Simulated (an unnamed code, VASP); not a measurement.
# One calculation of W3Br, two programs

```xyz
4
Lattice="5.0535 0.0000 0.0000 0.0000 5.0535 0.0000 0.0000 0.0000 2.7833" Properties=species:S:1:pos:R:3 pbc="T T T"
W     0.0000    0.0000    0.0000
W     0.0000    2.5268    1.3916
W     2.5268    0.0000    1.3916
Br    2.5268    2.5268    1.3916
```

Alike in both runs: functional PBE; k mesh 4 × 4 × 5; occupations gaussian, width 0.2 eV; no spin polarisation.

The unnamed code relaxed the structure, and its values are those at the end. VASP's run is a single point on that final structure, the one shown.

```csv
,VASP,unnamed code
version,VASP 6.6.1,unnamed code
potentials or method,"VASP PAW PBE potentials, release 64 (W_sv, Br)","scalar-relativistic, plane waves, PAW"
plane-wave cutoff (eV),520,420
valence electrons in the cell,49,49
```

```csv
,VASP,unnamed code,unnamed code less VASP
gap on the k mesh at the Fermi level (eV),none,none,-
pressure (GPa),0.3,0.0,-0.29
```

A gap of «none» marks a metal or a gap that the smearing closes. With one functional, cell and mesh, what is left measures potentials, basis and numerics.

The k mesh is coarse, so the values compare programs but aren't converged. Neither program's run includes spin-orbit coupling.

Cost of the runs:

- unnamed code: 84 s of wall time on 1 thread of an Intel Xeon at 2.5 GHz (Skylake/Cascade Lake), started by `dft run input.yaml --threads 1 --pin off --max-ram 2560MiB --backend cpu --events-out ev --progress --plain --runs-dir out`.

Each run was timed once on a host shared with other jobs, which can slow it. The unnamed code's time covers its whole relaxation, of 14 steps. The unnamed code was a development build.
